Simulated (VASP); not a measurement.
# MoSeO in VASP: notebook, part 2 of 2

VASP 6.6.1.

### 3 Single point, PBE (shear xy strain -1.5%)

File INCAR:

```
SYSTEM = MoSeO
PREC     = Accurate       ! precision mode
ENCUT    = 520            ! plane-wave cutoff, eV
EDIFF    = 1E-6           ! SCF threshold, eV
ISMEAR   = -1             ! smearing method
SIGMA    = 0.02           ! smearing width, eV
LREAL    = .FALSE.        ! projectors in reciprocal space
LASPH    = .TRUE.         ! aspherical terms in the spheres
NELM     = 100            ! most SCF steps
ALGO     = Normal         ! electronic algorithm
ISIF     = 2              ! what is computed and relaxed
LWAVE    = .FALSE.        ! write WAVECAR
LCHARG   = .TRUE.         ! write CHGCAR
LDIPOL   = .TRUE.       
IDIPOL   = 3            
DIPOL    = 0.5 0.5 0.298
GGA      = PE             ! functional
LELF     = .TRUE.         ! ELF
LVHAR    = .TRUE.       
LVACPOTAV= .TRUE.       
NBANDS   = 20             ! bands
```

File KPOINTS:

```
regular mesh
0
G
  12 12 1
  0 0 0
```

File POSCAR:

```
MoSeO
1.0
    3.0577182490     -0.0229328869      0.0000000000
   -1.5487195871      2.6595281247      0.0000000000
    0.0000000000      0.0000000000     30.1549739584
Mo O Se
1 1 1
Direct
    0.3342147978      0.6666985725      0.3056674968
    0.6658990185      0.3333385597      0.3422243465
    0.6665528504      0.3332962011      0.2474828314
```

Potentials or basis: VASP PAW PBE potentials, release 64 (Mo_sv, O, Se).

Launch:

```
$ cat potpaw_PBE.64/Mo_sv/POTCAR potpaw_PBE.64/O/POTCAR potpaw_PBE.64/Se/POTCAR > POTCAR
$ mpirun -np 1 vasp_std > vasp.out
```

OUTCAR:

```text
SYSTEM = MoSeO
   PREC = Accurate
   ENCUT = 520
   EDIFF = 1E-6
   ISMEAR = -1
   LREAL = .FALSE.
   LASPH = .TRUE.
   NELM = 100
   ISIF = 2
   GGA = PE

 ion  position               nearest neighbor table
   1  0.334  0.667  0.306-   2 2.08   2 2.08   2 2.09   3 2.48   3 2.49   3 2.50
   2  0.666  0.333  0.342-   1 2.08   1 2.08   1 2.09
   3  0.667  0.333  0.247-   1 2.48   1 2.49   1 2.50

  LATTYP: Found a simple monoclinic cell.
 ALAT       =     3.0378794264
 B/A-ratio  =     9.9263235058
 C/A-ratio  =     1.0065587921
 COS(beta)  =    -0.4902045493

  Lattice vectors:

 A1 = (   1.5089986619,   2.6365952378,   0.0000000000)
 A2 = (   0.0000000000,   0.0000000000, -30.1549739584)
 A3 = (  -3.0577182490,   0.0229328869,   0.0000000000)

Analysis of symmetry for initial positions (statically):
=====================================================================
 Subroutine PRICEL returns:
 Original cell was already a primitive cell.

 Routine SETGRP: Setting up the symmetry group for a
 simple monoclinic supercell.

 Subroutine GETGRP returns: Found  1 space group operations
 (whereof  1 operations were pure point group operations)
 out of a pool of  4 trial point group operations.

The static configuration has the point symmetry C_1 .

Analysis of symmetry for dynamics (positions and initial velocities):
=====================================================================
 Subroutine PRICEL returns:
 Original cell was already a primitive cell.

 Routine SETGRP: Setting up the symmetry group for a
 simple monoclinic supercell.

 Subroutine GETGRP returns: Found  1 space group operations
 (whereof  1 operations were pure point group operations)
 out of a pool of  4 trial point group operations.

The dynamic configuration has the point symmetry C_1 .

 Subroutine INISYM returns: Found  1 space group operations
 (whereof  1 operations are pure point group operations),
 and found     1 'primitive' translations

----------------------------------------------------------------------------------------

                                     Primitive cell

  volume of cell :     244.1519

  direct lattice vectors                    reciprocal lattice vectors
     3.057718249 -0.022932887  0.000000000     0.328475857  0.191280923  0.000000000
    -1.548719587  2.659528125  0.000000000     0.002832420  0.377655951  0.000000000
     0.000000000  0.000000000 30.154973958     0.000000000  0.000000000  0.033162025

  length of vectors
     3.057804246  3.077600072 30.154973958     0.380111537  0.377666573  0.033162025

  position of ions in fractional coordinates (direct lattice)
     0.334214798  0.666698573  0.305667497
     0.665899018  0.333338560  0.342224346
     0.666552850  0.333296201  0.247482831

  ion indices of the primitive-cell ions
   primitive index   ion index
                 1           1
                 2           2
                 3           3

----------------------------------------------------------------------------------------

 KPOINTS: regular mesh

Automatic generation of k-mesh.
 Grid dimensions read from file:
 generate k-points for:   12   12    1

 Generating k-lattice:

  Cartesian coordinates                     Fractional coordinates (reciprocal lattice)
     0.027372988  0.015940077  0.000000000     0.083333333  0.000000000  0.000000000
     0.000236035  0.031471329  0.000000000     0.000000000  0.083333333  0.000000000
     0.000000000  0.000000000  0.033162025     0.000000000  0.000000000  1.000000000

  Length of vectors
     0.031675961  0.031472214  0.033162025

  Shift w.r.t. Gamma in fractional coordinates (k-lattice)
     0.000000000  0.000000000  0.000000000

 Subroutine IBZKPT returns following result:
 ===========================================

 Found     74 irreducible k-points:

 Following reciprocal coordinates:
            Coordinates               Weight
  0.000000  0.000000  0.000000      1.000000
  0.083333  0.000000  0.000000      2.000000
  0.166667  0.000000  0.000000      2.000000
  0.250000  0.000000  0.000000      2.000000
  0.333333  0.000000  0.000000      2.000000
  0.416667  0.000000  0.000000      2.000000
[... 16 lines left out ...]
  0.250000  0.166667  0.000000      2.000000
  0.333333  0.166667  0.000000      2.000000
 [... further k-points ...]
   k-points           NKPTS =     74   k-points in BZ     NKDIM =     74   number of bands    NBANDS=     20
   number of dos      NEDOS =    301   number of ions     NIONS =      3
   total plane-waves  NPLWV = 129024
   dimension x,y,z NGX =    24 NGY =   24 NGZ =  224
   dimension x,y,z NGXF=    48 NGYF=   48 NGZF=  448
   ions per type =               1   1   1
   NGX,Y,Z   is equivalent  to a cutoff of  13.05, 12.96, 12.35 a.u.
   NGXF,Y,Z  is equivalent  to a cutoff of  26.10, 25.93, 24.70 a.u.
 SYSTEM =  MoSeO
   PREC   = accura    normal or accurate (medium, high low for compatibility)
   ISTART =      0    job   : 0-new  1-cont  2-samecut
   ICHARG =      2    charge: 1-file 2-atom 10-const
   ISPIN  =      1    spin polarized calculation?
   LNONCOLLINEAR =      F non collinear calculations
   LSORBIT =      F    spin-orbit coupling
   LASPH  =      T    aspherical Exc in radial PAW
   ENCUT  =  520.0 eV  38.22 Ry    6.18 a.u.   5.69  5.72 56.07*2*pi/ulx,y,z
   NELM   =    100;   NELMIN=  2; NELMDL= -5     # of ELM steps
   EDIFF  = 0.1E-05   stopping-criterion for ELM
   LREAL  =      F    real-space projection
   EDIFFG = 0.1E-04   stopping-criterion for IOM
   NSW    =      0    number of steps for IOM
   IBRION =     -1    ionic relax: 0-MD 1-quasi-New 2-CG
   NFREE  =      0    steps in history (QN), initial steepest desc. (CG)
   ISIF   =      2    stress and relaxation
   ISYM   =      2    0-nonsym 1-usesym 2-fastsym
   POTIM  = 0.5000    time-step for ionic-motion
   TEBEG  =    0.0;   TEEND  =   0.0 temperature during run
   PSTRESS=    0.0 pullay stress
   NELECT =      26.0000    total number of electrons
   NUPDOWN=      -1.0000    fix difference up-down
   EMIN   =  10.00;   EMAX   =-10.00  energy-range for DOS
   EFERMI =   0.00;   METHOD = LEGACY
   ISMEAR =    -1;   SIGMA  =   0.02  broadening in eV -4-tet -1-fermi 0-gaus
   EFERMI_NEDOS =   21; number of points for ismear=-14 and -15
   IALGO  =     38    algorithm
   IMIX   =      4    mixing-type and parameters
     AMIX     =   0.40;   BMIX     =  1.00
     AMIX_MAG =   1.60;   BMIX_MAG =  1.00
  volume/ion in A,a.u.               =      81.38       549.21
  Fermi-wavevector in a.u.,A,eV,Ry     =   0.775972  1.466374  8.192506  0.602132
  Thomas-Fermi vector in A             =   1.878351
   LORBIT       =      0    0 simple, 1 ext, 2 COOP (PROOUT), +10 PAW based schemes
   GGA     = PE    functional components
   LHFCALC =     F    Hartree Fock is set to
   AEXX    =    0.0000 exact exchange contribution
   IVDW    =     0    specifies the selected vdW correction
   LEPSILON=     F    determine dielectric tensor
   LRPA    =     F    only Hartree local field effects (RPA)
 non-spin polarized calculation
  energy-cutoff  :      520.00
  volume of cell :      244.15
 maximum number of plane-waves:      6611
   NGX = 11   NGY = 11   NGZ =113

 number of electron      26.0000003 magnetization

 dipolmoment           0.000000      0.000000      0.101903 electrons x Angstroem

 Free energy of the ion-electron system (eV)
  ---------------------------------------------------
  ext. energy  EPLUGINS =         0.00000000
  ---------------------------------------------------
  free energy    TOTEN  =       -22.76732518 eV

  energy without entropy =      -22.76732518  energy(sigma->0) =      -22.76732518

 E-fermi :  -2.5422     XC(G=0):  -2.4466

 val. band max:       -2.9147924420   @ k =   0.0000   0.0000   0.0000
 cond. band min:      -2.1272908794   @ k =   0.3333   0.3333   0.0000
 fundamental gap:      0.7875015626
 Fermi energy:        -2.5422472243

 k-point     1 :       0.0000    0.0000    0.0000
  band No.  band energies     occupation
      1     -64.8794      2.00000
      2     -39.0768      2.00000
      3     -38.7064      2.00000
      4     -38.6766      2.00000
      5     -21.9011      2.00000
      6     -18.3788      2.00000
[... 12 lines left out ...]
     19       1.4051      0.00000
[... 513 lines left out ...]
      4     -38.9047      2.00000
      5     -21.5047      2.00000
      6     -16.3297      2.00000
[... 12 lines left out ...]
     19       5.0118      0.00000
     20       5.6493      0.00000

 [... further k-points ...]

------------------------ aborting loop because EDIFF is reached ----------------------------------------

  FORCE on cell =-STRESS in cart. coord.  units (eV):
  Direction    XX          YY          ZZ          XY          YZ          ZX
  --------------------------------------------------------------------------------------
  -------------------------------------------------------------------------------------
  Total        0.7763574      0.7849469      0.9892014      0.4450262      0.0000438      0.0011803
  in kB        5.0946243      5.1509908      6.4913528      2.9203580      0.0002871      0.0077457
  external PRESSURE =       5.5789893 kB  Pullay stress =       0.0000000 kB

 VOLUME and BASIS-vectors are now :
 -----------------------------------------------------------------------------
  energy-cutoff  :      520.00
  volume of cell :      244.15
      direct lattice vectors                 reciprocal lattice vectors
     3.057718249 -0.022932887  0.000000000     0.328475857  0.191280923  0.000000000
    -1.548719587  2.659528125  0.000000000     0.002832420  0.377655951  0.000000000
     0.000000000  0.000000000 30.154973958     0.000000000  0.000000000  0.033162025

 POSITION                                       TOTAL-FORCE (eV/Angst)
 -----------------------------------------------------------------------------------
     -0.01059      1.76544      9.21740         0.014478     -0.000055      0.103025
      1.51988      0.87125     10.31977        -0.008472      0.000066      0.292833
      1.52195      0.87112      7.46284        -0.006006     -0.000012     -0.395858
 -----------------------------------------------------------------------------------
    total drift:                                0.000023      0.000032      0.000971

  FREE ENERGIE OF THE ION-ELECTRON SYSTEM (eV)
  ---------------------------------------------------
  free  energy   TOTEN  =       -22.7673251779 eV

  energy  without entropy=      -22.7673251779  energy(sigma->0) =      -22.76732518

 vacuum level on the upper side and lower side of the slab         3.482         1.204
```

Run time: 6.4 min. Hardware: 1 thread of AMD EPYC 9R45 (Zen 5), shared host; peak memory 0.6 GiB.

What came out:

```yaml
Free_energy: -22.7673 eV
Largest_force: 0.396 eV/Å
Band_gap_on_the_k_mesh: 0.79 eV (least direct gap 1.96 eV)
```

Forces in eV/Å, atoms in the order of the input:
```
Mo   0.014  0.000  0.103
O   -0.008  0.000  0.293
Se  -0.006  0.000 -0.396
```

Levels at points of the mesh, in eV from the valence-band top:
| k point | band 10 | band 11 | band 12 | band 13 | band 14 | band 15 | band 16 | band 17 |
| --- | --- | --- | --- | --- | --- | --- | --- | --- |
| (0.00, 0.00, 0.00) | -3.72 | -1.86 | -1.73 | 0.00 | 1.96 | 2.07 | 2.86 | 3.01 |
| (0.50, 0.00, 0.00) | -4.79 | -2.93 | -1.98 | -1.12 | 1.38 | 1.84 | 2.83 | 3.70 |
| (0.00, 0.50, 0.00) | -4.79 | -2.97 | -1.89 | -1.15 | 1.37 | 1.84 | 2.83 | 3.73 |
| (0.50, 0.50, 0.00) | -4.79 | -3.02 | -1.79 | -1.18 | 1.36 | 1.84 | 2.82 | 3.77 |

Caveat: the cell differs from its parent crystal (shear xy strain -1.5%).
